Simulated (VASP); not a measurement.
# CdO2 (P4_2/mnm) in VASP: relaxation of cell and atoms with PBEsol

Aim: the relaxation of cell and atoms of CdO2 with PBEsol.

Program: VASP 6.6.1. These are calculated values, not measurements. Logs are shortened: lines on timing, memory, paths and dates and some standing lists are left out, and cuts for length are marked.

## Step 1: The cell of the first run

Symmetry: P4_2/mnm, No. 136, tetragonal system. The conventional cell has a = 4.906 Å, b = 4.906 Å, c = 3.280 Å, α = 90.00°, β = 90.00°, γ = 90.00°. Cd (site symmetry mmm) has 6 O at 2.11 to 2.13 Å within 2.8 Å. Within 2.8 Å of O (site symmetry m2m) lie 3 Cd at 2.11 to 2.13 Å and 1 O at 2.71 Å.

## Step 2: Relaxation of cell and atoms, PBEsol

Contents of INCAR:

```
SYSTEM = CdO2
ALGO = Normal ; EDIFF = 1E-7
EDIFFG = -0.01 ; ENCUT = 700
GGA = PS ; GGA_COMPAT = .False.
IBRION = 2 ; ISIF = 3
ISMEAR = -1 ; LASPH = .True.
LCHARG = .False. ; LREAL = .False.
LWAVE = .False. ; NELM = 120
NELMIN = 4 ; NSW = 100
PREC = Accurate ; SIGMA = 0.03
```

Contents of KPOINTS:

```
k-points
0
Gamma
  4 4 6
  0 0 0
```

Contents of POSCAR:

```
CdO2
1.0
    4.9060908600      0.0000000000      0.0000000000
    0.0000000000      4.9060908600      0.0000000000
    0.0000000000      0.0000000000      3.2795760500
Cd O
2 4
Direct
    0.5000000000      0.5000000000      0.5000000000
    0.0000000000      0.0000000000      0.0000000000
    0.6955720000      0.6955720000      0.0000000000
    0.8044280000      0.1955720000      0.5000000000
    0.3044280000      0.3044280000      0.0000000000
    0.1955720000      0.8044280000      0.5000000000
```

Potentials or basis: VASP PAW PBE potentials, release 64 (Cd_sv_GW, O).

Started as:

```sh
> cat potpaw_PBE.64/Cd_sv_GW/POTCAR potpaw_PBE.64/O/POTCAR > POTCAR
> mpirun -np 1 vasp_std > vasp.out
```

OUTCAR:

```text
SYSTEM = CdO2
   EDIFF = 1E-7
   EDIFFG = -0.01
   ENCUT = 700
   GGA = PS
   IBRION = 2
   ISIF = 3
   ISMEAR = -1
   LASPH = .True.
   LREAL = .False.
   NELM = 120
   NELMIN = 4
   NSW = 100
   PREC = Accurate

 ion  position               nearest neighbor table
   1  0.500  0.500  0.500-   4 2.11   6 2.11   5 2.13   3 2.13   3 2.13   5 2.13
   2  0.000  0.000  0.000-   3 2.11   5 2.11   4 2.13   6 2.13   4 2.13   6 2.13
   3  0.696  0.696  0.000-   2 2.11   1 2.13   1 2.13
   4  0.804  0.196  0.500-   1 2.11   2 2.13   2 2.13
   5  0.304  0.304  0.000-   2 2.11   1 2.13   1 2.13
   6  0.196  0.804  0.500-   1 2.11   2 2.13   2 2.13

  LATTYP: Found a simple tetragonal cell.
 ALAT       =     4.9060908600
 C/A-ratio  =     0.6684703043

  Lattice vectors:

 A1 = (   4.9060908600,   0.0000000000,   0.0000000000)
 A2 = (   0.0000000000,   4.9060908600,   0.0000000000)
 A3 = (   0.0000000000,   0.0000000000,   3.2795760500)

Analysis of symmetry for initial positions (statically):
=====================================================================
 Subroutine PRICEL returns:
 Original cell was already a primitive cell.

 Routine SETGRP: Setting up the symmetry group for a
 simple tetragonal supercell.

 Subroutine GETGRP returns: Found 16 space group operations
 (whereof  8 operations were pure point group operations)
 out of a pool of 16 trial point group operations.

The static configuration has the point symmetry D_2h.
 The point group associated with its full space group is D_4h.

Analysis of symmetry for dynamics (positions and initial velocities):
=====================================================================
 Subroutine PRICEL returns:
 Original cell was already a primitive cell.

 Routine SETGRP: Setting up the symmetry group for a
 simple tetragonal supercell.

 Subroutine GETGRP returns: Found 16 space group operations
 (whereof  8 operations were pure point group operations)
 out of a pool of 16 trial point group operations.

The dynamic configuration has the point symmetry D_2h.
 The point group associated with its full space group is D_4h.

 Subroutine INISYM returns: Found 16 space group operations
 (whereof  8 operations are pure point group operations),
 and found     1 'primitive' translations

----------------------------------------------------------------------------------------

[... 98 lines left out ...]
   NELM   =    120;   NELMIN=  4; NELMDL= -5     # of ELM steps
   EDIFF  = 0.1E-06   stopping-criterion for ELM
   LREAL  =      F    real-space projection
   EDIFFG = -.1E-01   stopping-criterion for IOM
   NSW    =    100    number of steps for IOM
   IBRION =      2    ionic relax: 0-MD 1-quasi-New 2-CG
   NFREE  =      1    steps in history (QN), initial steepest desc. (CG)
   ISIF   =      3    stress and relaxation
   ISYM   =      2    0-nonsym 1-usesym 2-fastsym
   POTIM  = 0.5000    time-step for ionic-motion
   TEBEG  =    0.0;   TEEND  =   0.0 temperature during run
   PSTRESS=    0.0 pullay stress
   NELECT =      64.0000    total number of electrons
   NUPDOWN=      -1.0000    fix difference up-down
   EMIN   =  10.00;   EMAX   =-10.00  energy-range for DOS
   EFERMI =   0.00;   METHOD = LEGACY
   ISMEAR =    -1;   SIGMA  =   0.03  broadening in eV -4-tet -1-fermi 0-gaus
   EFERMI_NEDOS =   21; number of points for ismear=-14 and -15
   IALGO  =     38    algorithm
   IMIX   =      4    mixing-type and parameters
     AMIX     =   0.40;   BMIX     =  1.00
     AMIX_MAG =   1.60;   BMIX_MAG =  1.00
  volume/ion in A,a.u.               =      13.16        88.78
  Fermi-wavevector in a.u.,A,eV,Ry     =   1.526529  2.884722 31.705551  2.330292
  Thomas-Fermi vector in A             =   2.634550
   LORBIT       =      0    0 simple, 1 ext, 2 COOP (PROOUT), +10 PAW based schemes
   GGA     = PS    functional components
   LHFCALC =     F    Hartree Fock is set to
   AEXX    =    0.0000 exact exchange contribution
   IVDW    =     0    specifies the selected vdW correction
   LEPSILON=     F    determine dielectric tensor
   LRPA    =     F    only Hartree local field effects (RPA)
 conjugate gradient relaxation of ions
 non-spin polarized calculation
  energy-cutoff  :      700.00
  volume of cell :       78.94
 maximum number of plane-waves:      3356
   NGX = 21   NGY = 21   NGZ = 15

--------------------------------------- Ionic step        1  -------------------------------------------

 number of electron      64.0000004 magnetization

 Free energy of the ion-electron system (eV)
  ---------------------------------------------------
  ext. energy  EPLUGINS =         0.00000000
  ---------------------------------------------------
  free energy    TOTEN  =       -23.52633749 eV

  energy without entropy =      -23.50991313  energy(sigma->0) =      -23.51812531

------------------------ aborting loop because EDIFF is reached ----------------------------------------

  FORCE on cell =-STRESS in cart. coord.  units (eV):
  Direction    XX          YY          ZZ          XY          YZ          ZX
  --------------------------------------------------------------------------------------
  -------------------------------------------------------------------------------------
  Total       -0.9771228     -0.9771228     -0.5620705     -0.0000000      0.0000000      0.0000000
  in kB      -19.8321984    -19.8321984    -11.4080784     -0.0000000      0.0000000      0.0000000
  external PRESSURE =     -17.0241584 kB  Pullay stress =       0.0000000 kB
[... 101 lines left out ...]
  FREE ENERGIE OF THE ION-ELECTRON SYSTEM (eV)
  ---------------------------------------------------
  free  energy   TOTEN  =       -23.5804147448 eV

  energy  without entropy=      -23.5669175225  energy(sigma->0) =      -23.57366613

[... ionic steps 4 to 8 ...]

--------------------------------------- Ionic step        9  -------------------------------------------

 number of electron      64.0000002 magnetization

------------------------ aborting loop because EDIFF is reached ----------------------------------------
[... 75 lines left out ...]
--------------------------------------- Ionic step       11  -------------------------------------------

 number of electron      64.0000002 magnetization

 Free energy of the ion-electron system (eV)
  ---------------------------------------------------
  ext. energy  EPLUGINS =         0.00000000
  ---------------------------------------------------
  free energy    TOTEN  =       -23.61472388 eV

  energy without entropy =      -23.60165067  energy(sigma->0) =      -23.60818728

 E-fermi :   2.0373     XC(G=0): -11.0915

 val. band max:        2.0160187309   @ k =   0.0000   0.0000   0.1667
 cond. band min:       2.0388268678   @ k =   0.5000   0.5000   0.3333
 fundamental gap:      0.0228081368
 Fermi energy:         2.0372802092

 k-point     1 :       0.0000    0.0000    0.0000
  band No.  band energies     occupation
      1     -98.8848      2.00000
      2     -98.8846      2.00000
      3     -59.9963      2.00000
      4     -59.9955      2.00000
      5     -59.9513      2.00000
      6     -59.9513      2.00000
[... 1006 lines left out ...]
  FREE ENERGIE OF THE ION-ELECTRON SYSTEM (eV)
  ---------------------------------------------------
  free  energy   TOTEN  =       -23.6147238766 eV

  energy  without entropy=      -23.6016506749  energy(sigma->0) =      -23.60818728

 reached required accuracy - stopping structural energy minimisation
```

Wall time 18 min (1 thread of AMD EPYC 7R43 (Zen 3), shared host); peak memory 0.25 GiB.

What came out:

```
Free energy                           : -23.6147 eV
Relaxed volume                        : 12.93 Å³/atom
Relaxed cell                          : a = 4.821 Å, b = 4.821 Å, c = 3.340 Å, α = 90.00°, β = 90.00°, γ = 90.00°
Space group after relaxing (to 0.1 Å) : P4_2/mnm (No. 136)
Energy gained by relaxing             : 14.7 meV/atom
Ionic steps                           : 11
Pressure after relaxing               : 0.0 GPa
Largest force after relaxing          : 0.009 eV/Å
Band gap on the k mesh                : zero (bands 32 and 33 overlap by 0.91 eV)
```

Forces on the atoms (eV/Å):
```
Cd   0.000  0.000  0.000
Cd   0.000  0.000  0.000
O   -0.006 -0.006  0.000
O    0.006 -0.006  0.000
O    0.006  0.006  0.000
O   -0.006  0.006  0.000
```

Step by step:
```csv
step,energy change (eV),largest force (eV/Å),pressure (GPa),volume (Å³)
1,0.0000,0.5111,-1.70,78.94
2,-0.0475,0.3078,0.73,77.35
3,-0.0541,0.1802,2.22,76.52
4,-0.0833,0.0194,0.64,77.51
5,-0.0860,0.0504,-0.04,77.96
6,-0.0861,0.0461,-0.01,77.93
7,-0.0876,0.0109,-0.21,77.92
8,-0.0880,0.0170,-0.36,77.90
9,-0.0882,0.0137,0.22,77.46
10,-0.0883,0.0148,0.02,77.60
11,-0.0884,0.0089,0.02,77.61
```

Final structure:
```yaml
crystal:
  lattice:
    - [4.82064, 0.00000, 0.00000]
    - [0.00000, 4.82064, 0.00000]
    - [0.00000, 0.00000, 3.33963]
  atoms:
    - { symbol: Cd, position: [0.50000, 0.50000, 0.50000] }
    - { symbol: Cd, position: [0.00000, 0.00000, 0.00000] }
    - { symbol: O, position: [0.68535, 0.68535, 0.00000] }
    - { symbol: O, position: [0.81465, 0.18535, 0.50000] }
    - { symbol: O, position: [0.31465, 0.31465, 0.00000] }
    - { symbol: O, position: [0.18535, 0.81465, 0.50000] }
```

Caveat: the PAW data sets were made with another functional, which shifts forces and pressure a little.

The gap in the log of VASP goes by the Fermi energy; the results here count the filled bands.